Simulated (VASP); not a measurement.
# Si16HC16 (a cell with a defect): single point with PBE

System: Si16HC16 (a cell with a defect).

```
CELL_PARAMETERS angstrom
6.18826 0.00000 0.00000
-3.09413 5.35919 0.00000
0.00000 0.00000 10.12930
ATOMIC_POSITIONS crystal
Si 0.32948 0.16266 0.94282
Si 0.16442 0.33550 0.43742
Si 0.00394 0.00431 0.68902
Si 0.99919 0.00190 0.18681
Si 0.33739 0.66393 0.93673
Si 0.16610 0.83584 0.43862
Si 0.99994 0.50394 0.68401
Si 0.99894 0.50157 0.18798
Si 0.83104 0.16574 0.93629
Si 0.66732 0.33557 0.43740
Si 0.49665 0.00449 0.68900
Si 0.49913 0.00198 0.18681
Si 0.82259 0.66379 0.93672
Si 0.66677 0.83725 0.43869
Si 0.50258 0.50931 0.68942
Si 0.49533 0.49440 0.19276
C 0.33722 0.17830 0.75162
C 0.16270 0.33320 0.25034
C 0.00093 0.00346 0.49989
C 0.99322 0.99713 0.99792
C 0.32491 0.67147 0.74369
C 0.16613 0.83581 0.24830
C 0.99870 0.50120 0.49530
C 0.99899 0.50176 0.99900
C 0.83263 0.16894 0.74657
C 0.66685 0.33332 0.25034
C 0.49894 0.00358 0.49986
C 0.50030 0.99726 0.99793
C 0.84215 0.67119 0.74376
C 0.66482 0.83327 0.24953
C 0.49975 0.50338 0.49861
C 0.48887 0.48159 0.01019
H 0.58248 0.66976 0.85231
```

```
Program                : VASP 6.6.1
Task                   : single point
Functional             : PBE
Potentials or basis    : VASP PAW PBE potentials, release 64 (Si, C, H)
Cutoff                 : 520 eV
k mesh                 : 1 × 1 × 1
Occupations            : fermi-dirac, width 0.01 eV
Spin                   : no spin polarisation
Dipole correction      : no
Charge                 : -1
Further INCAR settings : LREAL = Auto; ALGO = Normal; EDIFF = 1e-06; NBANDS = 86; NELECT = 130.0
```

The largest force is 1.752 eV/Å.

Forces on the atoms (eV/Å):
```
Si  -0.004 -0.097  0.104
Si   0.002 -0.034 -0.038
Si  -0.027  0.024  0.038
Si   0.004 -0.047 -0.048
Si   0.085 -0.096 -0.021
Si  -0.001 -0.044 -0.063
Si   0.000 -0.108 -0.064
Si  -0.001 -0.049 -0.018
Si   0.002 -0.078  0.012
Si  -0.003 -0.034 -0.036
Si   0.021  0.022  0.038
Si  -0.007 -0.048 -0.046
Si  -0.091 -0.095 -0.017
Si   0.000 -0.048 -0.010
Si  -0.002  0.032 -0.024
Si  -0.001 -0.121 -0.022
C   -0.006  0.127  0.098
C   -0.007 -0.059  0.000
C    0.012 -0.030  0.023
C   -0.033 -0.089 -0.041
C   -0.043 -0.057 -0.055
C    0.002 -0.049 -0.018
C    0.002 -0.054 -0.055
C    0.004 -0.051 -0.024
C   -0.001 -0.039  0.010
C    0.011 -0.061 -0.004
C   -0.014 -0.033  0.022
C    0.030 -0.091 -0.040
C    0.049 -0.048 -0.059
C    0.004 -0.080 -0.019
C    0.004 -0.040 -0.001
C   -0.005 -0.251  0.072
H    0.016  1.725  0.303
```

Levels at points of the mesh, in eV from the Fermi level:
```tsv
k point	band 63	band 64	band 65	band 66	band 67	band 68
(0.00, 0.00, 0.00)	-0.65	-0.64	-0.27	1.24	1.30	1.35
```

Wall time 43 s on 1 thread of Intel Xeon 8481C, on a shared host, peak memory 0.4 GiB.

Caveat: the k points lie up to 1.17 Å⁻¹ apart, too coarse for converged energies, forces and pressures; the cell carries a net charge on a neutralising background, which shifts energy and pressure; the cell is charged against a uniform background, so pressure and absolute levels hang on convention.
